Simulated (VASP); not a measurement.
# Hf3H4 (F-43m) in VASP: a series of runs, part 2 of 2

VASP 6.6.1.

### 3 Single point, PBE

This run uses another cell than the first one, of 12.11 Å³/atom.

INCAR reads:

```
ALGO = Normal ; EDIFF = 1E-6
ENCUT = 500 ; GGA = PE
GGA_COMPAT = False ; ISIF = 2
ISMEAR = 0 ; LASPH = True
LCHARG = False ; LREAL = False
LWAVE = False ; NBANDS = 26
NELM = 120 ; PREC = Accurate
SIGMA = 0.2
```

KPOINTS reads:

```
k-points
0
Gamma
  4 4 4
```

POSCAR reads:

```
Hf3H4
1.0
    0.0000000000      3.4869963051      3.4869963051
    3.4869963051      0.0000000000      3.4869963051
    3.4869963051      3.4869963051      0.0000000000
Hf H
3 4
Direct
    0.7500000000      0.7500000000      0.7500000000
    0.5000000000      0.5000000000      0.5000000000
    0.2500000000      0.2500000000      0.2500000000
    0.9069629837      0.9069629837      0.9069629837
    0.9069629837      0.9069629837      0.2791110488
    0.9069629837      0.2791110488      0.9069629837
    0.2791110488      0.9069629837      0.9069629837
```

Potentials or basis: VASP PAW PBE potentials, release 64 (Hf_pv, H).

Launch:

```sh
> cat potpaw_PBE.64/Hf_pv/POTCAR potpaw_PBE.64/H/POTCAR > POTCAR
> mpirun -np 1 vasp_std > vasp.out
```

OUTCAR:

```text
EDIFF = 1E-6
   ENCUT = 500
   GGA = PE
   ISIF = 2
   ISMEAR = 0
   LASPH = True
   LREAL = False
   NELM = 120
   PREC = Accurate

 ion  position               nearest neighbor table
   1  0.750  0.750  0.750-   4 1.90   5 1.90   6 1.90   7 1.90   2 3.02   2 3.02   2 3.02   2 3.02
                             3 3.49   3 3.49   3 3.49   3 3.49   3 3.49   3 3.49
   2  0.500  0.500  0.500-   3 3.02   3 3.02   3 3.02   1 3.02   3 3.02   1 3.02   1 3.02   1 3.02

   3  0.250  0.250  0.250-   2 3.02   2 3.02   2 3.02   2 3.02   1 3.49   1 3.49   1 3.49   1 3.49
                             1 3.49   1 3.49
   4  0.907  0.907  0.907-   1 1.90
   5  0.907  0.907  0.279-   1 1.90
   6  0.907  0.279  0.907-   1 1.90
   7  0.279  0.907  0.907-   1 1.90

  LATTYP: Found a face centered cubic cell.
 ALAT       =     6.9739926102

  Lattice vectors:

 A1 = (   0.0000000000,   3.4869963051,   3.4869963051)
 A2 = (   3.4869963051,   0.0000000000,   3.4869963051)
 A3 = (   3.4869963051,   3.4869963051,   0.0000000000)

Analysis of symmetry for initial positions (statically):
=====================================================================
 Subroutine PRICEL returns:
 Original cell was already a primitive cell.

 Routine SETGRP: Setting up the symmetry group for a
 face centered cubic supercell.

 Subroutine GETGRP returns: Found 24 space group operations
 (whereof 24 operations were pure point group operations)
 out of a pool of 48 trial point group operations.

The static configuration has the point symmetry T_d .

Analysis of symmetry for dynamics (positions and initial velocities):
=====================================================================
 Subroutine PRICEL returns:
 Original cell was already a primitive cell.

 Routine SETGRP: Setting up the symmetry group for a
 face centered cubic supercell.

 Subroutine GETGRP returns: Found 24 space group operations
 (whereof 24 operations were pure point group operations)
 out of a pool of 48 trial point group operations.

The dynamic configuration has the point symmetry T_d .

 Subroutine INISYM returns: Found 24 space group operations
 (whereof 24 operations are pure point group operations),
 and found     1 'primitive' translations

----------------------------------------------------------------------------------------

                                     Primitive cell

  volume of cell :      84.7978

  direct lattice vectors                    reciprocal lattice vectors
     0.000000000  3.486996305  3.486996305    -0.143389885  0.143389885  0.143389885
     3.486996305  0.000000000  3.486996305     0.143389885 -0.143389885  0.143389885
     3.486996305  3.486996305  0.000000000     0.143389885  0.143389885 -0.143389885

  length of vectors
     4.931357467  4.931357467  4.931357467     0.248358567  0.248358567  0.248358567

  position of ions in fractional coordinates (direct lattice)
     0.750000000  0.750000000  0.750000000
     0.500000000  0.500000000  0.500000000
     0.250000000  0.250000000  0.250000000
     0.906962984  0.906962984  0.906962984
     0.906962984  0.906962984  0.279111049
     0.906962984  0.279111049  0.906962984
[... 38 lines left out ...]
 Following reciprocal coordinates:
            Coordinates               Weight
  0.000000  0.000000  0.000000      1.000000
  0.250000  0.000000  0.000000      8.000000
  0.500000  0.000000  0.000000      4.000000
  0.250000  0.250000  0.000000      6.000000
  0.500000  0.250000  0.000000     24.000000
 -0.250000  0.250000  0.000000     12.000000
  0.500000  0.500000  0.000000      3.000000
 -0.250000  0.500000  0.250000      6.000000
   k-points           NKPTS =      8   k-points in BZ     NKDIM =      8   number of bands    NBANDS=     26
   number of dos      NEDOS =    301   number of ions     NIONS =      7
   total plane-waves  NPLWV =  46656
   dimension x,y,z NGX =    36 NGY =   36 NGZ =   36
   dimension x,y,z NGXF=    72 NGYF=   72 NGZF=   72
   ions per type =               3   4
   NGX,Y,Z   is equivalent  to a cutoff of  12.14, 12.14, 12.14 a.u.
   NGXF,Y,Z  is equivalent  to a cutoff of  24.27, 24.27, 24.27 a.u.
 SYSTEM =  unknown system
   PREC   = accura    normal or accurate (medium, high low for compatibility)
   ISTART =      0    job   : 0-new  1-cont  2-samecut
   ICHARG =      2    charge: 1-file 2-atom 10-const
   ISPIN  =      1    spin polarized calculation?
   LNONCOLLINEAR =      F non collinear calculations
   LSORBIT =      F    spin-orbit coupling
   LASPH  =      T    aspherical Exc in radial PAW
   ENCUT  =  500.0 eV  36.75 Ry    6.06 a.u.   8.99  8.99  8.99*2*pi/ulx,y,z
   NELM   =    120;   NELMIN=  2; NELMDL= -5     # of ELM steps
   EDIFF  = 0.1E-05   stopping-criterion for ELM
   LREAL  =      F    real-space projection
   EDIFFG = 0.1E-04   stopping-criterion for IOM
   NSW    =      0    number of steps for IOM
   IBRION =     -1    ionic relax: 0-MD 1-quasi-New 2-CG
   NFREE  =      0    steps in history (QN), initial steepest desc. (CG)
   ISIF   =      2    stress and relaxation
   ISYM   =      2    0-nonsym 1-usesym 2-fastsym
   POTIM  = 0.5000    time-step for ionic-motion
   TEBEG  =    0.0;   TEEND  =   0.0 temperature during run
   PSTRESS=    0.0 pullay stress
   NELECT =      34.0000    total number of electrons
   NUPDOWN=      -1.0000    fix difference up-down
   EMIN   =  10.00;   EMAX   =-10.00  energy-range for DOS
   EFERMI =   0.00;   METHOD = LEGACY
   ISMEAR =     0;   SIGMA  =   0.20  broadening in eV -4-tet -1-fermi 0-gaus
   EFERMI_NEDOS =   21; number of points for ismear=-14 and -15
   IALGO  =     38    algorithm
   IMIX   =      4    mixing-type and parameters
     AMIX     =   0.40;   BMIX     =  1.00
     AMIX_MAG =   1.60;   BMIX_MAG =  1.00
  volume/ion in A,a.u.               =      12.11        81.75
  Fermi-wavevector in a.u.,A,eV,Ry     =   1.207183  2.281244 19.827633  1.457290
  Thomas-Fermi vector in A             =   2.342828
   LORBIT       =      0    0 simple, 1 ext, 2 COOP (PROOUT), +10 PAW based schemes
   GGA     = PE    functional components
   LHFCALC =     F    Hartree Fock is set to
   AEXX    =    0.0000 exact exchange contribution
   IVDW    =     0    specifies the selected vdW correction
   LEPSILON=     F    determine dielectric tensor
   LRPA    =     F    only Hartree local field effects (RPA)
 non-spin polarized calculation
 Gauss-broadening in eV      SIGMA  =   0.20
  energy-cutoff  :      500.00
  volume of cell :       84.80
 maximum number of plane-waves:      2180
   NGX = 17   NGY = 17   NGZ = 17

 number of electron      34.0000002 magnetization

 Free energy of the ion-electron system (eV)
  ---------------------------------------------------
  ext. energy  EPLUGINS =         0.00000000
  ---------------------------------------------------
  free energy    TOTEN  =       -39.43079917 eV

  energy without entropy =      -39.27349911  energy(sigma->0) =      -39.35214914

 E-fermi :   3.8002     XC(G=0): -10.8268

 val. band max:        3.7902400379   @ k =   0.0000   0.0000   0.0000
 cond. band min:       3.8791459611   @ k =  -0.2500   0.2500   0.0000
 fundamental gap:      0.0889059232
 Fermi energy:         3.8001735215

 k-point     1 :       0.0000    0.0000    0.0000
  band No.  band energies     occupation
      1     -27.4238      2.00000
      2     -27.4238      2.00000
      3     -27.4238      2.00000
      4     -26.6233      2.00000
      5     -26.6233      2.00000
      6     -26.6233      2.00000
[... 221 lines left out ...]
     25       7.5776      0.00000
     26       7.8722      0.00000

------------------------ aborting loop because EDIFF is reached ----------------------------------------

  FORCE on cell =-STRESS in cart. coord.  units (eV):
  Direction    XX          YY          ZZ          XY          YZ          ZX
  --------------------------------------------------------------------------------------
  -------------------------------------------------------------------------------------
  Total       -0.2921208     -0.2921208     -0.2921208      0.0000000      0.0000000      0.0000000
  in kB       -5.5193583     -5.5193583     -5.5193583      0.0000000      0.0000000      0.0000000
  external PRESSURE =      -5.5193583 kB  Pullay stress =       0.0000000 kB

 VOLUME and BASIS-vectors are now :
 -----------------------------------------------------------------------------
  energy-cutoff  :      500.00
  volume of cell :       84.80
      direct lattice vectors                 reciprocal lattice vectors
     0.000000000  3.486996305  3.486996305    -0.143389885  0.143389885  0.143389885
     3.486996305  0.000000000  3.486996305     0.143389885 -0.143389885  0.143389885
     3.486996305  3.486996305  0.000000000     0.143389885  0.143389885 -0.143389885

 POSITION                                       TOTAL-FORCE (eV/Angst)
 -----------------------------------------------------------------------------------
      5.23049      5.23049      5.23049         0.000000     -0.000000     -0.000000
      3.48700      3.48700      3.48700         0.000000     -0.000000     -0.000000
      1.74350      1.74350      1.74350         0.000000     -0.000000     -0.000000
      6.32515      6.32515      6.32515        -0.010366     -0.010366     -0.010366
      4.13584      4.13584      6.32515         0.010366      0.010366     -0.010366
      4.13584      6.32515      4.13584         0.010366     -0.010366      0.010366
      6.32515      4.13584      4.13584        -0.010366      0.010366      0.010366
 -----------------------------------------------------------------------------------
    total drift:                                0.000000      0.000000      0.000000

  FREE ENERGIE OF THE ION-ELECTRON SYSTEM (eV)
  ---------------------------------------------------
  free  energy   TOTEN  =       -39.4307991707 eV

  energy  without entropy=      -39.2734991111  energy(sigma->0) =      -39.35214914
```

Run time: 24 s. Hardware: 1 thread of Intel Xeon 8481C, shared host; peak memory 0.2 GiB.

Results:

```
Free energy            : -39.4308 eV
Pressure               : -0.6 GPa
Largest force          : 0.018 eV/Å
Band gap on the k mesh : zero (bands 17 and 18 overlap by 0.14 eV)
```

Forces in eV/Å, atoms in the order of the input:
```
Hf   0.000  0.000  0.000
Hf   0.000  0.000  0.000
Hf   0.000  0.000  0.000
H   -0.010 -0.010 -0.010
H    0.010  0.010 -0.010
H    0.010 -0.010  0.010
H   -0.010  0.010  0.010
```

Levels at points of the mesh, in eV from the Fermi level:
```tsv
k point	band 14	band 15	band 16	band 17	band 18	band 19	band 20	band 21
(0.00, 0.00, 0.00)	-1.96	-1.96	-0.39	-0.01	-0.01	-0.01	1.93	1.93
(0.50, 0.00, 0.00)	-1.51	-0.60	-0.60	-0.54	0.11	0.11	0.89	0.89
(0.50, 0.50, 0.00)	-2.55	-2.55	-0.28	-0.15	-0.15	1.49	1.55	1.55
```

Caveat: the k points lie up to 0.39 Å⁻¹ apart; spin-orbit coupling is left out, which moves the levels of the heavy elements.

The gap in the log of VASP goes by the Fermi energy; the results here count the filled bands.